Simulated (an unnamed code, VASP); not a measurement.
One calculation of BeZn3Te4, two programs

File INCAR:

```
PREC = Accurate
ENCUT = 600
EDIFF = 1E-7
ISMEAR = 0
SIGMA = 0.1
LREAL = F
LASPH = T
NELM = 100
ALGO = Normal
ISIF = 3
LWAVE = F
LCHARG = F
GGA = PE
IBRION = 2
NSW = 80
EDIFFG = -0.025
```

Contents of KPOINTS:

```
regular mesh
0
Gamma
  2 2 2
```

Contents of POSCAR:

```
BeZn3Te4
1.0
    6.1007641014     -0.0630666151      0.0501544242
   -0.0630666151      6.0399251968     -0.0548894790
    0.0501544242     -0.0548894790      6.0503789654
Be Zn Te
1 3 4
Direct
    0.0037716967      0.9855856981      0.9997268361
   -0.0013725855      0.4953122829      0.4980932180
    0.4818588123      0.0125163255      0.5124199601
    0.4850733047      0.5071533410      0.0060636185
    0.2218019798      0.2233067220      0.2535634921
    0.7671378078      0.7676840351      0.2422577010
    0.7687488872      0.2360287077      0.7520816118
    0.2729800972      0.7724128878      0.7357935624
```

Input for the unnamed code:

```yaml
crystal:
  lattice:
    - [6.1007641014, -0.0630666151, 0.0501544242]
    - [-0.0630666151, 6.0399251968, -0.054889479]
    - [0.0501544242, -0.054889479, 6.0503789654]
  atoms:
    - { symbol: Be, position: [0.0037716967, 0.9855856981, 0.9997268361] }
    - { symbol: Zn, position: [-0.0013725855, 0.4953122829, 0.498093218] }
    - { symbol: Zn, position: [0.4818588123, 0.0125163255, 0.5124199601] }
    - { symbol: Zn, position: [0.4850733047, 0.507153341, 0.0060636185] }
    - { symbol: Te, position: [0.2218019798, 0.223306722, 0.2535634921] }
    - { symbol: Te, position: [0.7671378078, 0.7676840351, 0.242257701] }
    - { symbol: Te, position: [0.7687488872, 0.2360287077, 0.7520816118] }
    - { symbol: Te, position: [0.2729800972, 0.7724128878, 0.7357935624] }
basis:
  ecutwfc: 420
kpoints:
  mp_grid: { grid: [2, 2, 2] }
hamiltonian:
  xc: pbe
scf:
  occupations: { method: gaussian, width: 0.1 }
  lower_state_search: "off"
output:
  forces: true
  stress: true
  eigenvalues: true
relax:
  adjacent_minimum: "off"
  f_tol: 0.025
  max_steps: 60
  cell: { stress_tol: 0.25 }
```

Change from the starting cell: cell x1, atoms moved at random (sigma 0.1 Å) and cell strained at random (1.5 %), then relaxed without symmetry.

Alike in both runs: task relaxation of cell and atoms; functional PBE; k mesh 2 × 2 × 2; occupations gaussian, width 0.1 eV; no spin polarisation.

|  | VASP | unnamed code |
| --- | --- | --- |
| version | VASP 6.6.1 | unnamed code |
| potentials or method | VASP PAW PBE potentials, release 64 (Be, Zn, Te) | scalar-relativistic, plane waves, PAW |
| plane-wave cutoff (eV) | 600 | 420 |
| valence electrons in the cell | 62 | 102 |

|  | VASP | unnamed code | unnamed code less VASP |
| --- | --- | --- | --- |
| gap on the k mesh at the Fermi level, each at its own relaxed structure (eV) | 1.55 | 1.57 | +0.011 |
| relaxed volume (Å³/atom) | 27.89 | 27.86 | -0.030 |
| relaxed length of the cell vector where the two differ most in proportion (Å) | 6.067 | 6.064 | -0.0027 |

VASP's potentials hold 62 valence electrons a cell and the unnamed code's 102, so a difference there can come from the potentials and not from the codes.

The k mesh is coarse, so the values compare programs but aren't converged. Spin-orbit coupling is off throughout.

Run times:

- unnamed code: 22 s of wall time on 1 thread of an Intel Xeon 6975P-C (Granite Rapids), started by `dft run input.yaml --threads 1 --pin off --max-ram 2560MiB --backend cpu --events-out ev --progress --plain --runs-dir out`.

Each run was timed once on a host shared with other jobs, which can slow it. The unnamed code's time covers its whole relaxation, of 5 steps. The unnamed code was a development build. These times show the scale of the cost.
